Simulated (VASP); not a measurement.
# KCl (I4/mmm) in VASP: a series of runs, part 2 of 2

VASP 6.6.1.

### Step 3. Single point, PBEsol (in-plane strain -0.02)

The input, INCAR:

```
PREC     = Accurate       # precision mode
ENCUT    = 500            # plane-wave cutoff, eV
EDIFF    = 1E-6           # SCF threshold, eV
ISMEAR   = 0              # smearing method
SIGMA    = 0.01           # smearing width, eV
LREAL    = F              # projectors in reciprocal space
LASPH    = T              # aspherical terms in the spheres
NELM     = 120            # most SCF steps
ALGO     = Normal         # electronic algorithm
ISIF     = 2              # what is computed and relaxed
LWAVE    = F              # write WAVECAR
LCHARG   = F              # write CHGCAR
GGA      = PS             # functional
NBANDS   = 15             # bands
GGA_COMPAT= F
```

The input, KPOINTS:

```
Automatic mesh
0
Gamma
  6 6 6
```

The input, POSCAR:

```
KCl
1.0
    3.0588520295      3.0588520295      0.0000000000
   -3.0588520295      3.0588520295      0.0000000000
    0.0000000000      3.0588520295      3.1587329121
K Cl
1 1
Direct
    0.0000000000      0.0000000000      0.0000000000
    0.5000000000      0.5000000000      0.0000000000
```

Potentials or basis: VASP PAW PBE potentials, release 64 (K_sv, Cl).

Command:

```console
$ cat potpaw_PBE.64/K_sv/POTCAR potpaw_PBE.64/Cl/POTCAR > POTCAR
$ mpirun -np 1 vasp_std > vasp.out
```

Run time: 38 s. Hardware: 1 thread of AMD EPYC 7R13, shared host; peak memory 0.18 GiB.

The run converged. Its results:

| Property | Result |
| --- | --- |
| Free energy | -7.0136 eV |
| Pressure | 0.7 GPa |
| Band gap on the k mesh | 5.18 eV |

Stress tensor (GPa, compression positive):
```
 1.13  0.00  0.00
 0.00  1.13  0.00
 0.00  0.00 -0.21
```

Levels at points of the mesh, in eV from the valence-band top:
```tsv
k point	band 5	band 6	band 7	band 8	band 9	band 10	band 11	band 12
(0.00, 0.00, 0.00)	-10.46	-0.03	0.00	0.00	5.18	8.15	8.38	8.38
(0.50, 0.00, 0.00)	-10.18	-1.20	-0.39	-0.39	7.56	8.67	10.62	10.66
(0.50, 0.50, 0.00)	-10.52	-0.70	-0.27	-0.26	6.32	8.46	10.26	10.31
(0.00, 0.00, 0.50)	-10.52	-0.76	-0.22	-0.22	6.36	8.43	10.07	10.22
```

Caveat: the cell differs from its parent crystal (in-plane strain -0.02); the PAW data sets were made with another functional, which shifts forces and pressure a little.

### Step 4. Single point, PBEsol (film at in-plane strain -0.02)

The input, INCAR:

```
SYSTEM = KCl
  ALGO = Normal
  EDIFF = 1E-6
  ENCUT = 500
  GGA = PS
  GGA_COMPAT = .False.
  ISIF = 2
  ISMEAR = 0
  LASPH = .True.
  LCHARG = .False.
  LREAL = .False.
  LWAVE = .False.
  NBANDS = 15
  NELM = 120
  PREC = Accurate
  SIGMA = 0.01
```

The input, KPOINTS:

```
k-points
0
Gamma
  6 6 6
  0 0 0
```

POSCAR: that of step 3 with these lines changed.

```diff
@@ -4,3 +4,3 @@
    -3.0588520295      3.0588520295      0.0000000000
-    0.0000000000      3.0588520295      3.1587329121
+    0.0000000000      3.0588520295      3.1398058424
 K Cl
```

Potentials or basis: VASP PAW PBE potentials, release 64 (K_sv, Cl).

Command:

```console
$ cat potpaw_PBE.64/K_sv/POTCAR potpaw_PBE.64/Cl/POTCAR > POTCAR
$ mpirun -np 1 vasp_std > vasp.out
```

OUTCAR:

```text
SYSTEM = KCl
   EDIFF = 1E-6
   ENCUT = 500
   GGA = PS
   ISIF = 2
   ISMEAR = 0
   LASPH = .True.
   LREAL = .False.
   NELM = 120
   PREC = Accurate

 ion  position               nearest neighbor table
   1  0.000  0.000  0.000-   2 3.06   2 3.06   2 3.06   2 3.06   2 3.14   2 3.14
   2  0.500  0.500  0.000-   1 3.06   1 3.06   1 3.06   1 3.06   1 3.14   1 3.14

  LATTYP: Found a body centered tetragonal cell.
 ALAT       =     4.3258700254
 C/A-ratio  =     1.4516413225

  Lattice vectors:

[... 619 lines left out ...]
------------------------ aborting loop because EDIFF is reached ----------------------------------------

  FORCE on cell =-STRESS in cart. coord.  units (eV):
  Direction    XX          YY          ZZ          XY          YZ          ZX
  --------------------------------------------------------------------------------------
  -------------------------------------------------------------------------------------
  Total        0.4319544      0.4319544      0.0141974      0.0000000      0.0000000      0.0000000
  in kB       11.7787378     11.7787378      0.3871401      0.0000000      0.0000000      0.0000000
  external PRESSURE =       7.9815385 kB  Pullay stress =       0.0000000 kB

 VOLUME and BASIS-vectors are now :
 -----------------------------------------------------------------------------
  energy-cutoff  :      500.00
  volume of cell :       58.76
      direct lattice vectors                 reciprocal lattice vectors
     3.058852030  3.058852030  0.000000000     0.163460015  0.163460015 -0.159245516
    -3.058852030  3.058852030  0.000000000    -0.163460015  0.163460015 -0.159245516
     0.000000000  3.058852030  3.139805842     0.000000000  0.000000000  0.318491031

 POSITION                                       TOTAL-FORCE (eV/Angst)
 -----------------------------------------------------------------------------------
      0.00000      0.00000      0.00000        -0.000000      0.000000      0.000000
      0.00000      3.05885      0.00000         0.000000     -0.000000      0.000000
 -----------------------------------------------------------------------------------
    total drift:                                0.000000     -0.000000     -0.000000

  FREE ENERGIE OF THE ION-ELECTRON SYSTEM (eV)
  ---------------------------------------------------
  free  energy   TOTEN  =        -7.0136813111 eV

  energy  without entropy=       -7.0136813111  energy(sigma->0) =       -7.01368131
```

OSZICAR:

```text
N       E                     dE             d eps       ncg     rms          rms(c)
DAV:   1     0.101551122969E+03    0.10155E+03   -0.70202E+03   900   0.932E+02
DAV:   2    -0.939685656273E+00   -0.10249E+03   -0.94057E+02  1188   0.241E+02
DAV:   3    -0.704807117648E+01   -0.61084E+01   -0.60705E+01  1229   0.507E+01
DAV:   4    -0.725066236911E+01   -0.20259E+00   -0.20256E+00  1366   0.896E+00
DAV:   5    -0.725208606773E+01   -0.14237E-02   -0.14237E-02  1236   0.869E-01    0.358E+00
DAV:   6    -0.701639806488E+01    0.23569E+00   -0.33484E-01  1096   0.319E+00    0.293E+00
DAV:   7    -0.700361848032E+01    0.12780E-01   -0.80200E-02  1208   0.171E+00    0.165E+00
DAV:   8    -0.701276190443E+01   -0.91434E-02   -0.13966E-02  1204   0.886E-01    0.196E-01
DAV:   9    -0.701315834165E+01   -0.39644E-03   -0.60104E-04  1152   0.154E-01    0.919E-02
DAV:  10    -0.701367458624E+01   -0.51624E-03   -0.53759E-04   977   0.141E-01    0.248E-02
DAV:  11    -0.701367904826E+01   -0.44620E-05   -0.18863E-05  1217   0.252E-02    0.136E-02
DAV:  12    -0.701368113750E+01   -0.20892E-05   -0.45857E-06  1019   0.131E-02    0.467E-03
DAV:  13    -0.701368131107E+01   -0.17357E-06   -0.52431E-07   780   0.485E-03
   1 F= -.70136813E+01 E0= -.70136813E+01  d E =-.147003E-36
```

It took 38 s on 1 thread of AMD EPYC 7R13, shared host; peak memory 0.18 GiB.

Results:

```yaml
Free_energy: -7.0137 eV
Pressure: 0.8 GPa
Band_gap_on_the_k_mesh: 5.20 eV
```

Stress tensor (GPa, compression positive):
```
1.18 0.00 0.00
0.00 1.18 0.00
0.00 0.00 0.04
```

Levels at points of the mesh, in eV from the valence-band top:
```csv
k point,band 6,band 7,band 8,band 9,band 10,band 11
"(0.00, 0.00, 0.00)",-0.02,0.00,0.00,5.20,8.18,8.36
"(0.50, 0.00, 0.00)",-1.21,-0.40,-0.39,7.57,8.70,10.64
"(0.50, 0.50, 0.00)",-0.70,-0.26,-0.26,6.31,8.49,10.28
"(0.00, 0.00, 0.50)",-0.76,-0.22,-0.22,6.35,8.46,10.13
```

Caveat: the cell differs from its parent crystal (film at in-plane strain -0.02); the PAW data sets were made with another functional, which shifts forces and pressure a little.
